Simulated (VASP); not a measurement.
# Al5Ga2N8 (a cell with a defect) in VASP: further runs

The runs below take Al5Ga2N8 (a cell with a defect) through single point, with PBEsol.

Program: VASP 6.6.1. These are calculated values, not measurements. Logs are shortened: lines on timing, memory, paths and dates and some standing lists are left out, and cuts for length are marked.

### Step 1. The cell of the first run

The cell holds a defect, 15 atoms: a = 6.232 Å, b = 6.232 Å, c = 6.232 Å, α = 60.00°, β = 60.00°, γ = 60.00°.

### Step 2. Single point, PBEsol

File INCAR:

```
SYSTEM = Al5Ga2N8
  ALGO = Normal
  EDIFF = 1E-6
  ENCUT = 520
  GGA = PS
  ISIF = 2
  ISMEAR = 0
  LASPH = .True.
  LCHARG = .True.
  LELF = .True.
  LREAL = Auto
  LVHAR = .True.
  LWAVE = .False.
  NBANDS = 54
  NELM = 80
  PREC = Accurate
  SIGMA = 0.05
```

File KPOINTS:

```
k-points
0
Gamma
  4 4 4
  0 0 0
```

File POSCAR:

```
Al5Ga2N8
1.0
   -4.4069948372      4.4069948372      0.0000000000
    0.0000000000      4.4069948372     -4.4069948372
   -4.4069948372      0.0000000000     -4.4069948372
Al Ga N
5 2 8
Direct
    0.4822163580      0.0013385539      0.0179448815
    0.2066932306      0.4719504054      0.3522976671
    0.0175772840     -0.0009705026      0.4869558689
    0.5213606062     -0.0240564157      0.5249555730
   -0.0262815148      0.5087079933     -0.0293727369
    0.5249811006      0.4809302208      0.5253757006
   -0.0269298024      0.0417208340     -0.0267716447
    0.6454257618      0.0990888386      0.6486767300
    0.0742214393      0.6576198991      0.0966412523
    0.6622374447      0.6150034434      0.6188309950
    0.1129247976      0.1401753401      0.1157893346
    0.1422529463      0.6206263227      0.5934463499
    0.5952144481      0.1263173706      0.1553335153
    0.6020393937      0.6239615887      0.1431259902
    0.1535666650      0.1375859338      0.5892701480
```

Potentials or basis: VASP PAW PBE potentials, release 64 (Al, Ga_d, N).

Command:

```sh
$ cat potpaw_PBE.64/Al/POTCAR potpaw_PBE.64/Ga_d/POTCAR potpaw_PBE.64/N/POTCAR > POTCAR
$ mpirun -np 1 vasp_std > vasp.out
```

OUTCAR:

```text
SYSTEM = Al5Ga2N8
   EDIFF = 1E-6
   ENCUT = 520
   GGA = PS
   ISIF = 2
   ISMEAR = 0
   LASPH = .True.
   LREAL = Auto
   NELM = 80
   PREC = Accurate

 ion  position               nearest neighbor table
   1  0.482  0.001  0.018-  11 1.88   8 1.89  13 1.91  14 1.92   3 2.91   4 3.04   6 3.04   7 3.06
                             5 3.08   5 3.18   4 3.21   3 3.32
   2  0.207  0.472  0.352-   9 1.75  12 1.92  15 1.94  13 2.54  14 2.56   4 2.70   6 2.72   5 3.22
                             3 3.28   3 3.29
   3  0.018  0.999  0.487-  11 1.90   8 1.90  15 1.92  12 1.93   1 2.91   7 3.04   6 3.04   5 3.05
                             4 3.05   4 3.19   5 3.21   2 3.28   2 3.29   1 3.32
   4  0.521  0.976  0.525-  10 1.84   8 1.89  15 1.90  13 1.90   2 2.70   1 3.04   3 3.05   6 3.07
                             7 3.14   3 3.19   1 3.21
   5  0.974  0.509  0.971-  11 1.89  14 1.91   9 1.92  12 1.93   7 2.90   3 3.05   1 3.08   1 3.18
                             3 3.21   2 3.22
   6  0.525  0.481  0.525-  10 1.86   8 1.94  14 1.96  12 1.98   2 2.72   1 3.04   3 3.04   4 3.07

   7  0.973  0.042  0.973-  11 1.94  13 1.95   9 1.96  15 1.97   5 2.90   3 3.04   1 3.06   4 3.14

   8  0.645  0.099  0.649-   4 1.89   1 1.89   3 1.90   6 1.94
   9  0.074  0.658  0.097-   2 1.75   5 1.92   7 1.96
  10  0.662  0.615  0.619-   4 1.84   6 1.86
  11  0.113  0.140  0.116-   1 1.88   5 1.89   3 1.90   7 1.94
  12  0.142  0.621  0.593-   2 1.92   3 1.93   5 1.93   6 1.98
  13  0.595  0.126  0.155-   4 1.90   1 1.91   7 1.95   2 2.54
  14  0.602  0.624  0.143-   5 1.91   1 1.92   6 1.96   2 2.56
  15  0.154  0.138  0.589-   4 1.90   3 1.92   2 1.94   7 1.97

  LATTYP: Found a face centered cubic cell.
 ALAT       =     8.8139896744

  Lattice vectors:

 A1 = (  -4.4069948372,   4.4069948372,   0.0000000000)
 A2 = (   0.0000000000,   4.4069948372,  -4.4069948372)
 A3 = (  -4.4069948372,   0.0000000000,  -4.4069948372)

Analysis of symmetry for initial positions (statically):
=====================================================================
 Subroutine PRICEL returns:
 Original cell was already a primitive cell.

 Routine SETGRP: Setting up the symmetry group for a
 face centered cubic supercell.

 Subroutine GETGRP returns: Found  1 space group operations
 (whereof  1 operations were pure point group operations)
 out of a pool of 48 trial point group operations.

The static configuration has the point symmetry C_1 .

Analysis of symmetry for dynamics (positions and initial velocities):
=====================================================================
 Subroutine PRICEL returns:
 Original cell was already a primitive cell.

 Routine SETGRP: Setting up the symmetry group for a
 face centered cubic supercell.

 Subroutine GETGRP returns: Found  1 space group operations
 (whereof  1 operations were pure point group operations)
 out of a pool of 48 trial point group operations.

The dynamic configuration has the point symmetry C_1 .

 Subroutine INISYM returns: Found  1 space group operations
 (whereof  1 operations are pure point group operations),
 and found     1 'primitive' translations

----------------------------------------------------------------------------------------

                                     Primitive cell

  volume of cell :     171.1818

  direct lattice vectors                    reciprocal lattice vectors
    -4.406994837  4.406994837  0.000000000    -0.113455999  0.113455999  0.113455999
     0.000000000  4.406994837 -4.406994837     0.113455999  0.113455999 -0.113455999
    -4.406994837  0.000000000 -4.406994837    -0.113455999 -0.113455999 -0.113455999

  length of vectors
     6.232431868  6.232431868  6.232431868     0.196511554  0.196511554  0.196511554

  position of ions in fractional coordinates (direct lattice)
     0.482216358  0.001338554  0.017944882
     0.206693231  0.471950405  0.352297667
     0.017577284  0.999029497  0.486955869
     0.521360606  0.975943584  0.524955573
     0.973718485  0.508707993  0.970627263
     0.524981101  0.480930221  0.525375701
     0.973070198  0.041720834  0.973228355
     0.645425762  0.099088839  0.648676730
     0.074221439  0.657619899  0.096641252
     0.662237445  0.615003443  0.618830995
     0.112924798  0.140175340  0.115789335
[... 37 lines left out ...]

  Length of vectors
     0.049127888  0.049127888  0.049127888

  Shift w.r.t. Gamma in fractional coordinates (k-lattice)
     0.000000000  0.000000000  0.000000000

 Subroutine IBZKPT returns following result:
 ===========================================

 Found     36 irreducible k-points:

 Following reciprocal coordinates:
            Coordinates               Weight
  0.000000  0.000000  0.000000      1.000000
  0.250000  0.000000  0.000000      2.000000
  0.000000  0.250000  0.000000      2.000000
  0.000000  0.000000  0.250000      2.000000
  0.250000  0.250000  0.250000      2.000000
  0.500000  0.000000  0.000000      1.000000
[... 16 lines left out ...]
  0.250000  0.500000  0.500000      2.000000
  0.500000  0.000000  0.250000      2.000000
 [... further k-points ...]
   k-points           NKPTS =     36   k-points in BZ     NKDIM =     36   number of bands    NBANDS=     54
   number of dos      NEDOS =    301   number of ions     NIONS =     15
   total plane-waves  NPLWV = 110592
   dimension x,y,z NGX =    48 NGY =   48 NGZ =   48
   dimension x,y,z NGXF=    96 NGYF=   96 NGZF=   96
   ions per type =               5   2   8
   NGX,Y,Z   is equivalent  to a cutoff of  12.80, 12.80, 12.80 a.u.
   NGXF,Y,Z  is equivalent  to a cutoff of  25.61, 25.61, 25.61 a.u.
 SYSTEM =  Al5Ga2N8
   PREC   = accura    normal or accurate (medium, high low for compatibility)
   ISTART =      0    job   : 0-new  1-cont  2-samecut
   ICHARG =      2    charge: 1-file 2-atom 10-const
   ISPIN  =      1    spin polarized calculation?
   LNONCOLLINEAR =      F non collinear calculations
   LSORBIT =      F    spin-orbit coupling
   LASPH  =      T    aspherical Exc in radial PAW
   ENCUT  =  520.0 eV  38.22 Ry    6.18 a.u.  11.59 11.59 11.59*2*pi/ulx,y,z
   NELM   =     80;   NELMIN=  2; NELMDL= -5     # of ELM steps
   EDIFF  = 0.1E-05   stopping-criterion for ELM
   LREAL  =      T    real-space projection
   EDIFFG = 0.1E-04   stopping-criterion for IOM
   NSW    =      0    number of steps for IOM
   IBRION =     -1    ionic relax: 0-MD 1-quasi-New 2-CG
   NFREE  =      0    steps in history (QN), initial steepest desc. (CG)
   ISIF   =      2    stress and relaxation
   ISYM   =      2    0-nonsym 1-usesym 2-fastsym
   POTIM  = 0.5000    time-step for ionic-motion
   TEBEG  =    0.0;   TEEND  =   0.0 temperature during run
   PSTRESS=    0.0 pullay stress
   NELECT =      81.0000    total number of electrons
   NUPDOWN=      -1.0000    fix difference up-down
   EMIN   =  10.00;   EMAX   =-10.00  energy-range for DOS
   EFERMI =   0.00;   METHOD = LEGACY
   ISMEAR =     0;   SIGMA  =   0.05  broadening in eV -4-tet -1-fermi 0-gaus
   EFERMI_NEDOS =   21; number of points for ismear=-14 and -15
   IALGO  =     38    algorithm
   IMIX   =      4    mixing-type and parameters
     AMIX     =   0.40;   BMIX     =  1.00
     AMIX_MAG =   1.60;   BMIX_MAG =  1.00
  volume/ion in A,a.u.               =      11.41        77.01
  Fermi-wavevector in a.u.,A,eV,Ry     =   1.275706  2.410735 22.142476  1.627426
  Thomas-Fermi vector in A             =   2.408403
   LORBIT       =      0    0 simple, 1 ext, 2 COOP (PROOUT), +10 PAW based schemes
   GGA     = PS    functional components
   LHFCALC =     F    Hartree Fock is set to
   AEXX    =    0.0000 exact exchange contribution
   IVDW    =     0    specifies the selected vdW correction
   LEPSILON=     F    determine dielectric tensor
   LRPA    =     F    only Hartree local field effects (RPA)
 non-spin polarized calculation
 Gauss-broadening in eV      SIGMA  =   0.05
  energy-cutoff  :      520.00
  volume of cell :      171.18
 maximum number of plane-waves:      4645
 NGX is ok and might be reduce to    48

 number of electron      81.0000000 magnetization

 Free energy of the ion-electron system (eV)
  ---------------------------------------------------
  ext. energy  EPLUGINS =         0.00000000
  ---------------------------------------------------
  free energy    TOTEN  =      -104.32029453 eV

  energy without entropy =     -104.31104585  energy(sigma->0) =     -104.31567019

 E-fermi :   4.8617     XC(G=0): -10.9984

 val. band max:        4.8506941529   @ k =   0.2500   0.2500   0.5000
 cond. band min:       4.8625395383   @ k =   0.0000   0.5000   0.5000
 fundamental gap:      0.0118453855
 Fermi energy:         4.8616986811

 k-point     1 :       0.0000    0.0000    0.0000
  band No.  band energies     occupation
      1     -10.4716      2.00000
      2      -9.2735      2.00000
      3      -9.2496      2.00000
      4      -9.0535      2.00000
      5      -8.9931      2.00000
      6      -8.9650      2.00000
[... 1309 lines left out ...]
     51      12.4686      0.00000
     52      13.0279      0.00000

 [... further k-points ...]

 [bands above 52 left out]

------------------------ aborting loop because EDIFF is reached ----------------------------------------

  FORCE on cell =-STRESS in cart. coord.  units (eV):
  Direction    XX          YY          ZZ          XY          YZ          ZX
  --------------------------------------------------------------------------------------
  -------------------------------------------------------------------------------------
  Total        0.2810967     -5.4959440     -5.3444652     -0.4047568     -2.5895806     -1.2014984
  in kB        2.6309263    -51.4393248    -50.0215578     -3.7883240    -24.2371973    -11.2454327
  external PRESSURE =     -32.9433188 kB  Pullay stress =       0.0000000 kB

 VOLUME and BASIS-vectors are now :
 -----------------------------------------------------------------------------
  energy-cutoff  :      520.00
  volume of cell :      171.18
      direct lattice vectors                 reciprocal lattice vectors
    -4.406994837  4.406994837  0.000000000    -0.113455999  0.113455999  0.113455999
     0.000000000  4.406994837 -4.406994837     0.113455999  0.113455999 -0.113455999
    -4.406994837  0.000000000 -4.406994837    -0.113455999 -0.113455999 -0.113455999

 POSITION                                       TOTAL-FORCE (eV/Angst)
 -----------------------------------------------------------------------------------
     -2.20421      2.13102     -0.08498         0.014106      0.084902      0.115587
     -2.46347      2.99078     -3.63246        -1.166257     -0.949228     -0.920364
     -2.22348      4.48018     -6.54873        -0.071369     -0.036314     -0.002444
     -4.61111      6.59861     -6.61445         0.053675      0.053528      0.062782
     -8.56872      6.53305     -6.51942        -0.093920      0.197559      0.024429
     -4.62892      4.43305     -4.43479         0.103725      0.028849      0.088269
     -8.57733      4.47218     -4.47288        -0.099826      0.014096      0.151558
     -5.70310      3.28107     -3.29540         0.093161      0.077833      0.035466
     -0.75299      3.22522     -3.32403         1.779394      0.094803      0.212250
     -5.64566      5.62879     -5.43750         0.124592      0.412488      0.368955
     -1.00794      1.11541     -1.12803        -0.019803      0.027263      0.008234
     -3.24222      3.36200     -5.35041        -0.247278      0.108504     -0.551015
     -3.30766      3.17979     -1.24123        -0.133123     -0.020240      0.273887
     -3.28394      5.40298     -3.38055        -0.140069      0.334481      0.007972
     -3.27368      1.28311     -3.20325        -0.197007     -0.428525      0.124432
 -----------------------------------------------------------------------------------
    total drift:                                0.003138      0.002176     -0.000510

  FREE ENERGIE OF THE ION-ELECTRON SYSTEM (eV)
  ---------------------------------------------------
  free  energy   TOTEN  =      -104.3202945304 eV

  energy  without entropy=     -104.3110458509  energy(sigma->0) =     -104.31567019
```

It took 19 min on 1 thread of Intel Xeon 6975P-C (Granite Rapids), shared host; peak memory 0.43 GiB.

What came out:

- Free energy: -104.3203 eV
- Pressure: -3.3 GPa
- Largest force: 1.795 eV/Å
- Band gap on the k mesh: zero (an odd number of electrons rules out a gap without spin polarisation)

Forces on the atoms (eV/Å):
```
Al   0.014  0.085  0.116
Al  -1.166 -0.949 -0.920
Al  -0.071 -0.036 -0.002
Al   0.054  0.054  0.063
Al  -0.094  0.198  0.024
Ga   0.104  0.029  0.088
Ga  -0.100  0.014  0.152
N    0.093  0.078  0.035
N    1.779  0.095  0.212
N    0.125  0.412  0.369
N   -0.020  0.027  0.008
N   -0.247  0.109 -0.551
N   -0.133 -0.020  0.274
N   -0.140  0.334  0.008
N   -0.197 -0.429  0.124
```

Caveat: the PAW data sets were made with another functional, which shifts forces and pressure a little; an odd number of electrons without spin polarisation forces a metal; a magnetic or distorted state may lie lower.

### Step 3. Single point, PBEsol

File INCAR:

```
SYSTEM = Al5Ga2N8
ALGO = Normal ; EDIFF = 1E-6
ENCUT = 520 ; GGA = PS
ISIF = 2 ; ISMEAR = 0
LASPH = .True. ; LCHARG = .True.
LELF = .True. ; LREAL = Auto
LVHAR = .True. ; LWAVE = .False.
NBANDS = 54 ; NELM = 60
PREC = Accurate ; SIGMA = 0.05
```

KPOINTS is that of step 2.

File POSCAR:

```
Al5Ga2N8
1.0
   -4.4069948372      4.4069948372      0.0000000000
    0.0000000000      4.4069948372     -4.4069948372
   -4.4069948372      0.0000000000     -4.4069948372
Al Ga N
5 2 8
Direct
    0.4818511431      0.0022581147      0.0160266809
    0.1262348881      0.4818016763      0.4107482688
    0.0123951813     -0.0012633325      0.4917125116
    0.5182346666     -0.0203602462      0.5227660991
   -0.0234892492      0.5063543486     -0.0248822620
    0.5223505098      0.4841727932      0.5206216673
   -0.0260855763      0.0361414083     -0.0205890870
    0.6408818490      0.1026327501      0.6476079745
    0.0713401108      0.6555615803      0.1018731622
    0.6854988743      0.6183857936      0.5912525647
    0.1120459674      0.1379942620      0.1200600453
    0.1407485198      0.6234640841      0.6038232624
    0.6014692773      0.1152456535      0.1544385744
    0.6115214788      0.6298847860      0.1397212892
    0.1500024448      0.1277262672      0.5998194002
```

Potentials or basis: VASP PAW PBE potentials, release 64 (Al, Ga_d, N).

Command:

```sh
$ cat potpaw_PBE.64/Al/POTCAR potpaw_PBE.64/Ga_d/POTCAR potpaw_PBE.64/N/POTCAR > POTCAR
$ mpirun -np 1 vasp_std > vasp.out
```

It took 24 min on 1 thread of Intel Xeon 6975P-C (Granite Rapids), shared host; peak memory 0.43 GiB.

It converged, with:

* Free energy: -105.3329 eV
* Pressure: -1.1 GPa
* Largest force: 2.315 eV/Å
* Band gap on the k mesh: zero (an odd number of electrons rules out a gap without spin polarisation)

Forces on the atoms (eV/Å):
```
Al   0.052  0.109  0.145
Al   0.128 -1.690 -1.577
Al  -0.027 -0.051 -0.025
Al   0.117  0.103  0.105
Al  -0.199  0.162  0.027
Ga   0.166  0.128  0.133
Ga  -0.189 -0.018  0.131
N    0.170  0.098  0.052
N    0.509  0.128  0.184
N    0.099  0.719  0.670
N   -0.067  0.014  0.025
N   -0.280  0.178 -0.367
N   -0.128 -0.023  0.348
N   -0.143  0.451  0.013
N   -0.207 -0.307  0.135
```

Stress tensor (GPa, compression positive):
```
 0.06  0.13 -0.20
 0.13 -1.69 -1.66
-0.20 -1.66 -1.61
```

Levels at points of the mesh, in eV from the Fermi level:
| k point | band 37 | band 38 | band 39 | band 40 | band 41 | band 42 | band 43 | band 44 | band 45 | band 46 |
| --- | --- | --- | --- | --- | --- | --- | --- | --- | --- | --- |
| (0.00, 0.00, 0.00) | -0.81 | -0.73 | -0.57 | 0.23 | 0.27 | 0.39 | 2.99 | 3.40 | 3.63 | 3.89 |
| (0.50, 0.00, 0.00) | -1.35 | -1.11 | -0.90 | -0.79 | 0.20 | 0.30 | 5.00 | 5.19 | 5.41 | 5.49 |
| (0.00, 0.50, 0.00) | -1.14 | -0.92 | -0.86 | -0.66 | 0.17 | 0.33 | 4.69 | 5.09 | 5.39 | 5.45 |
| (0.00, 0.00, 0.50) | -1.30 | -0.78 | -0.72 | -0.55 | 0.17 | 0.27 | 4.67 | 5.03 | 5.41 | 5.65 |
| (0.50, 0.50, 0.50) | -1.15 | -1.02 | -0.84 | -0.74 | 0.11 | 0.34 | 4.75 | 4.99 | 5.38 | 5.50 |
| (0.50, 0.50, 0.00) | -1.33 | -1.24 | -1.08 | -0.83 | 0.03 | 0.13 | 5.07 | 5.48 | 6.02 | 6.07 |
| (0.00, 0.50, 0.50) | -1.36 | -1.19 | -0.96 | -0.65 | -0.04 | 0.23 | 5.06 | 5.34 | 5.89 | 6.04 |
| (0.50, 0.00, 0.50) | -1.35 | -1.21 | -1.10 | -0.77 | -0.04 | 0.29 | 4.97 | 5.46 | 5.75 | 6.27 |

Caveat: the PAW data sets were made with another functional, which shifts forces and pressure a little; an odd number of electrons without spin polarisation forces a metal; a magnetic or distorted state may lie lower.

(Continued in part 2 of 2.)
